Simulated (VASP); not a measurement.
# SiC (Cm) in VASP: notebook, part 2 of 3

VASP 6.6.1. The steps go on from the part before.

## (3) Single point, PBE (the part above a cut slid along it)

File INCAR:

```
  ALGO = Normal
  EDIFF = 1E-6
  ENCUT = 520
  GGA = PE
  ISIF = 2
  ISMEAR = 0
  LASPH = T
  LCHARG = T
  LELF = T
  LREAL = F
  LVHAR = T
  LWAVE = F
  NBANDS = 26
  NELM = 100
  PREC = Accurate
  SIGMA = 0.05
```

File KPOINTS:

```
k-points
0
Gamma
  10 10 3
```

File POSCAR:

```
SiC
1.0
   -3.0917664073      0.0000000000      0.0000000000
    1.5458832036     -2.6775482513      0.0000000000
   -2.3188248055      1.3387741257     10.1480423548
Si C
4 4
Direct
    0.2136507839      0.7863492161      0.9060317656
    0.4636507839      0.5363492161      0.4060317656
    0.2553174505      0.7446825495      0.1560317656
    0.0053174505      0.9946825495      0.6560317656
    0.6196825495      0.3803174505      0.0939682344
    0.3696825495      0.6303174505      0.5939682344
    0.1613492161      0.8386507839      0.3439682344
   -0.0886507839      1.0886507839      0.8439682344
```

Potentials or basis: VASP PAW PBE potentials, release 64 (Si, C).

Run with:

```console
> cat potpaw_PBE.64/Si/POTCAR potpaw_PBE.64/C/POTCAR > POTCAR
> mpirun -np 1 vasp_std > vasp.out
```

OUTCAR:

```text
EDIFF = 1E-6
   ENCUT = 520
   GGA = PE
   ISIF = 2
   ISMEAR = 0
   LASPH = T
   LREAL = F
   NELM = 100
   PREC = Accurate

 ion  position               nearest neighbor table
   1  0.214  0.786  0.906-   8 1.89   8 1.89   8 1.89   5 2.46   5 2.46   3 2.69   4 3.10   4 3.10
                             4 3.10
   2  0.464  0.536  0.406-   7 1.89   7 1.89   7 1.89   6 1.91   3 3.10   3 3.10   4 3.10   4 3.10
                             4 3.10   3 3.10
   3  0.255  0.745  0.156-   5 1.89   5 1.89   5 1.89   7 1.91   1 2.69   2 3.10   2 3.10   2 3.10

   4  0.005  0.995  0.656-   6 1.89   6 1.89   6 1.89   8 1.91   1 3.10   1 3.10   2 3.10   2 3.10
                             2 3.10   1 3.10
   5  0.620  0.380  0.094-   3 1.89   3 1.89   3 1.89   1 2.46   1 2.46
   6  0.370  0.630  0.594-   4 1.89   4 1.89   4 1.89   2 1.91
   7  0.161  0.839  0.344-   2 1.89   2 1.89   2 1.89   3 1.91
   8  0.911  0.089  0.844-   1 1.89   1 1.89   1 1.89   4 1.91

  LATTYP: Found a face centered orthorhombic cell.
 ALAT       =     3.0917664073
 B/A-ratio  =     1.7320508075
 C/A-ratio  =     6.5645595545

  Lattice vectors:

 A1 = (   2.3188248055,  -1.3387741257, -10.1480423548)
 A2 = (   0.7729416019,   1.3387741256, -10.1480423548)
 A3 = (   3.0917664073,   0.0000000000,   0.0000000000)

Analysis of symmetry for initial positions (statically):
=====================================================================
 Subroutine PRICEL returns:
 Original cell was already a primitive cell.

 Routine SETGRP: Setting up the symmetry group for a
 face centered orthorhombic supercell.

 Subroutine GETGRP returns: Found  2 space group operations
 (whereof  2 operations were pure point group operations)
 out of a pool of  8 trial point group operations.

The static configuration has the point symmetry C_1h.

Analysis of symmetry for dynamics (positions and initial velocities):
=====================================================================
 Subroutine PRICEL returns:
 Original cell was already a primitive cell.

 Routine SETGRP: Setting up the symmetry group for a
 face centered orthorhombic supercell.

 Subroutine GETGRP returns: Found  2 space group operations
 (whereof  2 operations were pure point group operations)
 out of a pool of  8 trial point group operations.

The dynamic configuration has the point symmetry C_1h.

 Subroutine INISYM returns: Found  2 space group operations
 (whereof  2 operations are pure point group operations),
 and found     1 'primitive' translations

----------------------------------------------------------------------------------------

                                     Primitive cell

  volume of cell :      84.0091

  direct lattice vectors                    reciprocal lattice vectors
    -3.091766407  0.000000000  0.000000000    -0.323439700 -0.186737998 -0.049270587
     1.545883204 -2.677548251  0.000000000     0.000000000 -0.373475996  0.049270587
    -2.318824805  1.338774126 10.148042355     0.000000000  0.000000000  0.098541173

  length of vectors
[... 74 lines left out ...]
  0.100000 -0.000000  0.000000      4.000000
  0.200000 -0.000000  0.000000      4.000000
  0.300000 -0.000000 -0.000000      4.000000
  0.400000 -0.000000 -0.000000      4.000000
  0.500000 -0.000000 -0.000000      2.000000
[... 16 lines left out ...]
  0.300000  0.300000 -0.000000      2.000000
  0.400000  0.300000 -0.000000      4.000000
 [... further k-points ...]
   k-points           NKPTS =     86   k-points in BZ     NKDIM =     86   number of bands    NBANDS=     26
   number of dos      NEDOS =    301   number of ions     NIONS =      8
   total plane-waves  NPLWV =  46080
   dimension x,y,z NGX =    24 NGY =   24 NGZ =   80
   dimension x,y,z NGXF=    48 NGYF=   48 NGZF=  160
   ions per type =               4   4
   NGX,Y,Z   is equivalent  to a cutoff of  12.90, 12.90, 12.67 a.u.
   NGXF,Y,Z  is equivalent  to a cutoff of  25.81, 25.81, 25.34 a.u.
 SYSTEM =  unknown system
   PREC   = accura    normal or accurate (medium, high low for compatibility)
   ISTART =      0    job   : 0-new  1-cont  2-samecut
   ICHARG =      2    charge: 1-file 2-atom 10-const
   ISPIN  =      1    spin polarized calculation?
   LNONCOLLINEAR =      F non collinear calculations
   LSORBIT =      F    spin-orbit coupling
   LASPH  =      T    aspherical Exc in radial PAW
   ENCUT  =  520.0 eV  38.22 Ry    6.18 a.u.   5.75  5.75 19.51*2*pi/ulx,y,z
   NELM   =    100;   NELMIN=  2; NELMDL= -5     # of ELM steps
   EDIFF  = 0.1E-05   stopping-criterion for ELM
   LREAL  =      F    real-space projection
   EDIFFG = 0.1E-04   stopping-criterion for IOM
   NSW    =      0    number of steps for IOM
   IBRION =     -1    ionic relax: 0-MD 1-quasi-New 2-CG
   NFREE  =      0    steps in history (QN), initial steepest desc. (CG)
   ISIF   =      2    stress and relaxation
   ISYM   =      2    0-nonsym 1-usesym 2-fastsym
   POTIM  = 0.5000    time-step for ionic-motion
   TEBEG  =    0.0;   TEEND  =   0.0 temperature during run
   PSTRESS=    0.0 pullay stress
   NELECT =      32.0000    total number of electrons
   NUPDOWN=      -1.0000    fix difference up-down
   EMIN   =  10.00;   EMAX   =-10.00  energy-range for DOS
   EFERMI =   0.00;   METHOD = LEGACY
   ISMEAR =     0;   SIGMA  =   0.05  broadening in eV -4-tet -1-fermi 0-gaus
   EFERMI_NEDOS =   21; number of points for ismear=-14 and -15
   IALGO  =     38    algorithm
   IMIX   =      4    mixing-type and parameters
     AMIX     =   0.40;   BMIX     =  1.00
     AMIX_MAG =   1.60;   BMIX_MAG =  1.00
  volume/ion in A,a.u.               =      10.50        70.87
  Fermi-wavevector in a.u.,A,eV,Ry     =   1.186723  2.242582 19.161245  1.408312
  Thomas-Fermi vector in A             =   2.322890
   LORBIT       =      0    0 simple, 1 ext, 2 COOP (PROOUT), +10 PAW based schemes
   GGA     = PE    functional components
   LHFCALC =     F    Hartree Fock is set to
   AEXX    =    0.0000 exact exchange contribution
   IVDW    =     0    specifies the selected vdW correction
   LEPSILON=     F    determine dielectric tensor
   LRPA    =     F    only Hartree local field effects (RPA)
 non-spin polarized calculation
 Gauss-broadening in eV      SIGMA  =   0.05
  energy-cutoff  :      520.00
  volume of cell :       84.01
 maximum number of plane-waves:      2282
   NGX = 11   NGY = 11   NGZ = 39

 number of electron      32.0000001 magnetization

 Free energy of the ion-electron system (eV)
  ---------------------------------------------------
  ext. energy  EPLUGINS =         0.00000000
  ---------------------------------------------------
  free energy    TOTEN  =       -58.17365677 eV

  energy without entropy =      -58.17365677  energy(sigma->0) =      -58.17365677

 E-fermi :   8.7534     XC(G=0): -11.3312

 val. band max:        8.5465433588   @ k =   0.1000   0.1000   0.0000
 cond. band min:       8.9653715365   @ k =   0.5000  -0.0000  -0.0000
 fundamental gap:      0.4188281777
 Fermi energy:         8.7533689209

 k-point     1 :       0.0000    0.0000    0.0000
  band No.  band energies     occupation
      1      -7.3314      2.00000
      2      -6.1841      2.00000
      3      -6.0994      2.00000
      4      -3.8236      2.00000
      5      -0.3857      2.00000
      6       3.6421      2.00000
[... 685 lines left out ...]
     25      17.3669      0.00000
     26      17.7755      0.00000

 [... further k-points ...]

------------------------ aborting loop because EDIFF is reached ----------------------------------------

  FORCE on cell =-STRESS in cart. coord.  units (eV):
  Direction    XX          YY          ZZ          XY          YZ          ZX
  --------------------------------------------------------------------------------------
  -------------------------------------------------------------------------------------
  Total       -0.9122159     -3.7247431      2.1929634     -2.4357200     -1.4685593      2.5436194
  in kB      -17.3973051    -71.0363523     41.8230511    -46.4527775    -28.0075960     48.5105795
  external PRESSURE =     -15.5368687 kB  Pullay stress =       0.0000000 kB

 VOLUME and BASIS-vectors are now :
 -----------------------------------------------------------------------------
  energy-cutoff  :      520.00
  volume of cell :       84.01
      direct lattice vectors                 reciprocal lattice vectors
    -3.091766407  0.000000000  0.000000000    -0.323439700 -0.186737998 -0.049270587
     1.545883204 -2.677548251  0.000000000     0.000000000 -0.373475996  0.049270587
    -2.318824805  1.338774126 10.148042355     0.000000000  0.000000000  0.098541173

 POSITION                                       TOTAL-FORCE (eV/Angst)
 -----------------------------------------------------------------------------------
     -1.54588     -0.89252      9.19445         0.254840     -0.147132      0.375650
     -1.54588     -0.89252      4.12043        -0.030328      0.017510     -0.195316
      0.00000     -1.78503      1.58342        -0.408285      0.235724      0.132551
      0.00000     -1.78503      6.65744        -0.238347      0.137610     -0.279183
     -1.54588     -0.89252      0.95359         0.926579     -0.534961      0.182873
     -1.54588     -0.89252      6.02761        -0.032587      0.018814      0.107821
      0.00000     -1.78503      3.49060         0.104343     -0.060243      0.270231
     -4.63765      0.89252      8.56463        -0.576215      0.332678     -0.594628
 -----------------------------------------------------------------------------------
    total drift:                                0.000087     -0.000050     -0.000050

  FREE ENERGIE OF THE ION-ELECTRON SYSTEM (eV)
  ---------------------------------------------------
  free  energy   TOTEN  =       -58.1736567735 eV

  energy  without entropy=      -58.1736567735  energy(sigma->0) =      -58.17365677
```

Run time: 83 s. Hardware: 1 thread of Intel Xeon 6975P-C (Granite Rapids), shared host; peak memory 0.28 GiB.

What came out:

* Free energy: -58.1737 eV
* Pressure: -1.6 GPa
* Largest force: 1.085 eV/Å
* Band gap on the k mesh: 0.42 eV (least direct gap 0.92 eV)

Forces on the atoms (eV/Å):
```
Si   0.255 -0.147  0.376
Si  -0.030  0.018 -0.195
Si  -0.408  0.236  0.133
Si  -0.238  0.138 -0.279
C    0.927 -0.535  0.183
C   -0.033  0.019  0.108
C    0.104 -0.060  0.270
C   -0.576  0.333 -0.595
```

Caveat: the cell differs from its parent crystal (the part above a cut slid along it); the stress differs along the axes, from -7 to 4 GPa; semilocal functionals underestimate gaps, and a narrow one can read as zero; forces of over 1 eV/Å act on the atoms, so gaps and moduli don't describe the material at rest.

[end of part 2 of 3]
